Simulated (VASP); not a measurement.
# BP (R3m) in VASP: further runs

The runs below take BP through single point, with PBE.

Program: VASP 6.6.1. These are calculated values, not measurements. Logs are shortened: lines on timing, memory, paths and dates and some standing lists are left out, and cuts for length are marked.

## (1) The cell of the first run

Symmetry: R3m, No. 160, trigonal system. The conventional cell has a = 3.240 Å, b = 3.240 Å, c = 7.845 Å, α = 90.00°, β = 90.00°, γ = 120.00°. B (site symmetry 3m) has 4 P at 1.97 to 1.98 Å within 2.6 Å. Within 2.6 Å of P (site symmetry 3m) lie 4 B at 1.97 to 1.98 Å.

## (2) Single point, PBE (epitaxial 111 strain +1.0%)

Contents of INCAR:

```
PREC = Accurate
ENCUT = 520
EDIFF = 1E-6
ISMEAR = -1
SIGMA = 0.02
LREAL = F
LASPH = T
NELM = 60
ALGO = Normal
ISIF = 2
LWAVE = F
LCHARG = T
GGA = PE
LELF = T
LVHAR = T
NBANDS = 11
```

Contents of KPOINTS:

```
regular mesh
0
Gamma
  10 10 10
```

Contents of POSCAR:

```
BP
1.0
   -0.0176534898      2.2733453358      2.2733453358
    2.2733453358     -0.0176534898      2.2733453358
    2.2733453358      2.2733453358     -0.0176534898
B P
1 1
Direct
   -0.0002845727     -0.0002845727     -0.0002845727
    0.2502845727      0.2502845727      0.2502845727
```

Potentials or basis: VASP PAW PBE potentials, release 64 (B, P).

Started as:

```bash
cat potpaw_PBE.64/B/POTCAR potpaw_PBE.64/P/POTCAR > POTCAR
mpirun -np 1 vasp_std > vasp.out
```

OUTCAR:

```text
PREC = Accurate
   ENCUT = 520
   EDIFF = 1E-6
   ISMEAR = -1
   LREAL = F
   LASPH = T
   NELM = 60
   ISIF = 2
   GGA = PE

 ion  position               nearest neighbor table
   1  1.000  1.000  1.000-   2 1.97   2 1.98   2 1.98   2 1.98
   2  0.250  0.250  0.250-   1 1.97   1 1.98   1 1.98   1 1.98

  LATTYP: Found a trigonal (rhomboedric) cell.
 ALAT       =     3.2150442730
 COS(alpha) =     0.4922197354

  Lattice vectors:

 A1 = (  -0.0176534898,   2.2733453358,   2.2733453358)
 A2 = (   2.2733453358,  -0.0176534898,   2.2733453358)
 A3 = (   2.2733453358,   2.2733453358,  -0.0176534898)

Analysis of symmetry for initial positions (statically):
=====================================================================
 Subroutine PRICEL returns:
 Original cell was already a primitive cell.

 Routine SETGRP: Setting up the symmetry group for a
 trigonal (rhombohedral) supercell.

 Subroutine GETGRP returns: Found  6 space group operations
 (whereof  6 operations were pure point group operations)
 out of a pool of 12 trial point group operations.

The static configuration has the point symmetry C_3v.

Analysis of symmetry for dynamics (positions and initial velocities):
=====================================================================
 Subroutine PRICEL returns:
 Original cell was already a primitive cell.

 Routine SETGRP: Setting up the symmetry group for a
 trigonal (rhombohedral) supercell.

 Subroutine GETGRP returns: Found  6 space group operations
 (whereof  6 operations were pure point group operations)
 out of a pool of 12 trial point group operations.

The dynamic configuration has the point symmetry C_3v.

 Subroutine INISYM returns: Found  6 space group operations
 (whereof  6 operations are pure point group operations),
 and found     1 'primitive' translations

----------------------------------------------------------------------------------------

                                     Primitive cell

  volume of cell :      23.7714

  direct lattice vectors                    reciprocal lattice vectors
    -0.017653490  2.273345336  2.273345336    -0.217394733  0.219096107  0.219096107
     2.273345336 -0.017653490  2.273345336     0.219096107 -0.217394733  0.219096107
     2.273345336  2.273345336 -0.017653490     0.219096107  0.219096107 -0.217394733

  length of vectors
     3.215044273  3.215044273  3.215044273     0.378505849  0.378505849  0.378505849

  position of ions in fractional coordinates (direct lattice)
     0.999715427  0.999715427  0.999715427
     0.250284573  0.250284573  0.250284573

  ion indices of the primitive-cell ions
   primitive index   ion index
                 1           1
                 2           2

----------------------------------------------------------------------------------------

 KPOINTS: regular mesh

Automatic generation of k-mesh.
 Grid dimensions read from file:
 generate k-points for:   10   10   10

 Generating k-lattice:

  Cartesian coordinates                     Fractional coordinates (reciprocal lattice)
    -0.021739473  0.021909611  0.021909611     0.100000000  0.000000000 -0.000000000
     0.021909611 -0.021739473  0.021909611     0.000000000  0.100000000 -0.000000000
     0.021909611  0.021909611 -0.021739473     0.000000000  0.000000000  0.100000000

  Length of vectors
     0.037850585  0.037850585  0.037850585

  Shift w.r.t. Gamma in fractional coordinates (k-lattice)
     0.000000000  0.000000000  0.000000000

 Subroutine IBZKPT returns following result:
 ===========================================

 Found    116 irreducible k-points:

 Following reciprocal coordinates:
            Coordinates               Weight
  0.000000  0.000000  0.000000      1.000000
  0.100000  0.000000  0.000000      6.000000
  0.200000  0.000000  0.000000      6.000000
  0.300000  0.000000  0.000000      6.000000
  0.400000 -0.000000 -0.000000      6.000000
  0.500000  0.000000  0.000000      3.000000
[... 16 lines left out ...]
  0.300000  0.300000  0.000000      6.000000
  0.400000  0.300000  0.000000     12.000000
 [... further k-points ...]
   k-points           NKPTS =    116   k-points in BZ     NKDIM =    116   number of bands    NBANDS=     11
   number of dos      NEDOS =    301   number of ions     NIONS =      2
   total plane-waves  NPLWV =  13824
   dimension x,y,z NGX =    24 NGY =   24 NGZ =   24
   dimension x,y,z NGXF=    48 NGYF=   48 NGZF=   48
   ions per type =               1   1
   NGX,Y,Z   is equivalent  to a cutoff of  12.41, 12.41, 12.41 a.u.
   NGXF,Y,Z  is equivalent  to a cutoff of  24.82, 24.82, 24.82 a.u.
 SYSTEM =  unknown system
   PREC   = accura    normal or accurate (medium, high low for compatibility)
   ISTART =      0    job   : 0-new  1-cont  2-samecut
   ICHARG =      2    charge: 1-file 2-atom 10-const
   ISPIN  =      1    spin polarized calculation?
   LNONCOLLINEAR =      F non collinear calculations
   LSORBIT =      F    spin-orbit coupling
   LASPH  =      T    aspherical Exc in radial PAW
   ENCUT  =  520.0 eV  38.22 Ry    6.18 a.u.   5.98  5.98  5.98*2*pi/ulx,y,z
   NELM   =     60;   NELMIN=  2; NELMDL= -5     # of ELM steps
   EDIFF  = 0.1E-05   stopping-criterion for ELM
   LREAL  =      F    real-space projection
   EDIFFG = 0.1E-04   stopping-criterion for IOM
   NSW    =      0    number of steps for IOM
   IBRION =     -1    ionic relax: 0-MD 1-quasi-New 2-CG
   NFREE  =      0    steps in history (QN), initial steepest desc. (CG)
   ISIF   =      2    stress and relaxation
   ISYM   =      2    0-nonsym 1-usesym 2-fastsym
   POTIM  = 0.5000    time-step for ionic-motion
   TEBEG  =    0.0;   TEEND  =   0.0 temperature during run
   PSTRESS=    0.0 pullay stress
   NELECT =       8.0000    total number of electrons
   NUPDOWN=      -1.0000    fix difference up-down
   EMIN   =  10.00;   EMAX   =-10.00  energy-range for DOS
   EFERMI =   0.00;   METHOD = LEGACY
   ISMEAR =    -1;   SIGMA  =   0.02  broadening in eV -4-tet -1-fermi 0-gaus
   EFERMI_NEDOS =   21; number of points for ismear=-14 and -15
   IALGO  =     38    algorithm
   IMIX   =      4    mixing-type and parameters
     AMIX     =   0.40;   BMIX     =  1.00
     AMIX_MAG =   1.60;   BMIX_MAG =  1.00
  volume/ion in A,a.u.               =      11.89        80.21
  Fermi-wavevector in a.u.,A,eV,Ry     =   1.138727  2.151882 17.642664  1.296699
  Thomas-Fermi vector in A             =   2.275431
   LORBIT       =      0    0 simple, 1 ext, 2 COOP (PROOUT), +10 PAW based schemes
   GGA     = PE    functional components
   LHFCALC =     F    Hartree Fock is set to
   AEXX    =    0.0000 exact exchange contribution
   IVDW    =     0    specifies the selected vdW correction
   LEPSILON=     F    determine dielectric tensor
   LRPA    =     F    only Hartree local field effects (RPA)
 non-spin polarized calculation
  energy-cutoff  :      520.00
  volume of cell :       23.77
 maximum number of plane-waves:       651
   NGX = 11   NGY = 11   NGZ = 11

 number of electron       7.9999999 magnetization

 Free energy of the ion-electron system (eV)
  ---------------------------------------------------
  ext. energy  EPLUGINS =         0.00000000
  ---------------------------------------------------
  free energy    TOTEN  =       -12.92695566 eV

  energy without entropy =      -12.92695566  energy(sigma->0) =      -12.92695566

 E-fermi :   7.7181     XC(G=0): -10.8329

 val. band max:        7.2851235323   @ k =   0.0000   0.0000   0.0000
 cond. band min:       8.4871194327   @ k =   0.4000   0.4000  -0.0000
 fundamental gap:      1.2019959004
 Fermi energy:         7.7181415279

 k-point     1 :       0.0000    0.0000    0.0000
  band No.  band energies     occupation
      1      -8.0778      2.00000
      2       7.2009      2.00000
      3       7.2009      2.00000
      4       7.2851      2.00000
      5      10.5407      0.00000
      6      10.5407      0.00000
      7      10.7265      0.00000
      8      14.3505      0.00000
      9      18.6296      0.00000
     10      19.3102      0.00000
     11      19.3102      0.00000

 k-point     2 :       0.1000    0.0000    0.0000
  band No.  band energies     occupation
      1      -7.9013      2.00000
      2       5.9078      2.00000
      3       6.9171      2.00000
      4       6.9877      2.00000
      5      10.9393      0.00000
      6      10.9858      0.00000
      7      11.1356      0.00000
      8      14.8761      0.00000
      9      18.6240      0.00000
     10      18.6687      0.00000
     11      19.1835      0.00000

 k-point     3 :       0.2000    0.0000    0.0000
  band No.  band energies     occupation
      1      -7.3790      2.00000
      2       3.5902      2.00000
      3       6.3778      2.00000
      4       6.4360      2.00000
      5      11.2164      0.00000
      6      11.6542      0.00000
      7      11.8076      0.00000
      8      16.0931      0.00000
      9      18.0002      0.00000
     10      18.1224      0.00000
     11      20.0472      0.00000

 k-point     4 :       0.3000    0.0000    0.0000
  band No.  band energies     occupation
      1      -6.5418      2.00000
      2       1.2682      2.00000
      3       5.9059      2.00000
      4       5.9495      2.00000
      5      11.1218      0.00000
      6      12.0067      0.00000
      7      12.1346      0.00000
      8      17.0840      0.00000
      9      18.5132      0.00000
     10      18.7095      0.00000
     11      20.2992      0.00000
[... 239 lines left out ...]
 k-point    22 :      -0.2000    0.2000    0.0000
  band No.  band energies     occupation
      1      -6.2618      2.00000
      2       2.0215      2.00000
      3       3.1041      2.00000
      4       6.0289      2.00000
      5      11.6969      0.00000
      6      12.5433      0.00000
      7      13.5794      0.00000
      8      15.5199      0.00000
      9      16.7920      0.00000
     10      20.6313      0.00000
     11      22.6994      0.00000

 k-point    23 :       0.3000    0.3000    0.0000
  band No.  band energies     occupation
      1      -5.9946      2.00000
      2       2.4139      2.00000
      3       4.0010      2.00000
      4       4.1174      2.00000
      5       8.7659      0.00000
      6      11.1488      0.00000
      7      15.9822      0.00000
      8      15.9846      0.00000
      9      20.0660      0.00000
     10      21.5375      0.00000
     11      23.5526      0.00000

 k-point    24 :       0.4000    0.3000    0.0000
  band No.  band energies     occupation
      1      -5.1855      2.00000
      2       1.0940      2.00000
      3       3.2109      2.00000
      4       3.8274      2.00000
      5       9.0791      0.00000
      6      10.8184      0.00000
      7      16.5443      0.00000
      8      16.6483      0.00000
      9      21.0270      0.00000
     10      22.4052      0.00000
     11      24.0469      0.00000

 [... further k-points ...]

------------------------ aborting loop because EDIFF is reached ----------------------------------------

  FORCE on cell =-STRESS in cart. coord.  units (eV):
  Direction    XX          YY          ZZ          XY          YZ          ZX
  --------------------------------------------------------------------------------------
  -------------------------------------------------------------------------------------
  Total       -0.2758126     -0.2758126     -0.2758126      0.2104561      0.2104561      0.2104561
  in kB      -18.5895597    -18.5895597    -18.5895597     14.1845805     14.1845805     14.1845805
  external PRESSURE =     -18.5895597 kB  Pullay stress =       0.0000000 kB

 VOLUME and BASIS-vectors are now :
 -----------------------------------------------------------------------------
  energy-cutoff  :      520.00
  volume of cell :       23.77
      direct lattice vectors                 reciprocal lattice vectors
    -0.017653490  2.273345336  2.273345336    -0.217394733  0.219096107  0.219096107
     2.273345336 -0.017653490  2.273345336     0.219096107 -0.217394733  0.219096107
     2.273345336  2.273345336 -0.017653490     0.219096107  0.219096107 -0.217394733

 POSITION                                       TOTAL-FORCE (eV/Angst)
 -----------------------------------------------------------------------------------
      4.52775      4.52775      4.52775        -0.005112     -0.005112     -0.005112
      1.13355      1.13355      1.13355         0.005112      0.005112      0.005112
 -----------------------------------------------------------------------------------
    total drift:                                0.000001      0.000001      0.000001

  FREE ENERGIE OF THE ION-ELECTRON SYSTEM (eV)
  ---------------------------------------------------
  free  energy   TOTEN  =       -12.9269556645 eV

  energy  without entropy=      -12.9269556645  energy(sigma->0) =      -12.92695566
```

It took 19 s on 1 thread of Intel Xeon 8259CL, shared host; peak memory 0.15 GiB.

What came out:

```yaml
Free_energy: -12.9270 eV
Pressure: -1.9 GPa
Largest_force: 0.009 eV/Å
Band_gap_on_the_k_mesh: 1.20 eV (least direct gap 3.26 eV)
```

Forces on the atoms (eV/Å):
```
B   -0.005 -0.005 -0.005
P    0.005  0.005  0.005
```

Caveat: the cell differs from its parent crystal (epitaxial 111 strain +1.0%). A k mesh can miss the band edges.

## (3) Single point, PBE (epitaxial 111 strain +2.0%)

Contents of INCAR:

```
  PREC = Accurate
  ENCUT = 520
  EDIFF = 1E-7
  ISMEAR = -1
  SIGMA = 0.02
  LREAL = F
  LASPH = T
  NELM = 80
  ALGO = Normal
  ISIF = 2
  LWAVE = F
  LCHARG = F
  GGA = PE
  NBANDS = 11
```

Contents of KPOINTS:

```
Automatic mesh
0
Gamma
  10 10 10
```

Contents of POSCAR:

```
BP
1.0
   -0.0352077424      2.2784742399      2.2784742399
    2.2784742399     -0.0352077424      2.2784742399
    2.2784742399      2.2784742399     -0.0352077424
B P
1 1
Direct
   -0.0005382679     -0.0005382679     -0.0005382679
    0.2505382679      0.2505382679      0.2505382679
```

Potentials or basis: VASP PAW PBE potentials, release 64 (B, P).

Started as:

```bash
cat potpaw_PBE.64/B/POTCAR potpaw_PBE.64/P/POTCAR > POTCAR
mpirun -np 1 vasp_std > vasp.out
```

Run time: 23 s. Hardware: 1 thread of Intel Xeon 8259CL, shared host; peak memory 0.15 GiB.

Results (log left out):

```yaml
Free_energy: -12.9114 eV
Pressure: -4.5 GPa
Largest_force: 0.017 eV/Å
Band_gap_on_the_k_mesh: 1.17 eV (least direct gap 3.13 eV)
```

Forces in eV/Å, atoms in the order of the input:
```
B   -0.010 -0.010 -0.010
P    0.010  0.010  0.010
```

Stress tensor (GPa, compression positive):
```
-4.51  2.72  2.72
 2.72 -4.51  2.72
 2.72  2.72 -4.51
```

Levels at points of the mesh, in eV from the valence-band top:
```csv
k point,band 1,band 2,band 3,band 4,band 5,band 6,band 7,band 8,band 9
"(0.00, 0.00, 0.00)",-15.25,-0.15,-0.15,0.00,3.13,3.13,3.47,6.78,11.19
"(0.50, 0.00, 0.00)",-12.12,-8.89,-1.78,-1.74,3.57,4.52,4.76,9.96,14.01
"(0.50, 0.50, 0.00)",-10.58,-8.50,-4.20,-3.96,1.23,1.66,11.61,11.74,14.73
"(0.50, 0.50, 0.50)",-11.87,-8.87,-1.97,-1.97,3.16,4.47,4.47,9.74,14.43
```

Caveat: the cell differs from its parent crystal (epitaxial 111 strain +2.0%); the cell stands under tension. A k mesh can miss the band edges.

(Continued in part 2 of 2.)
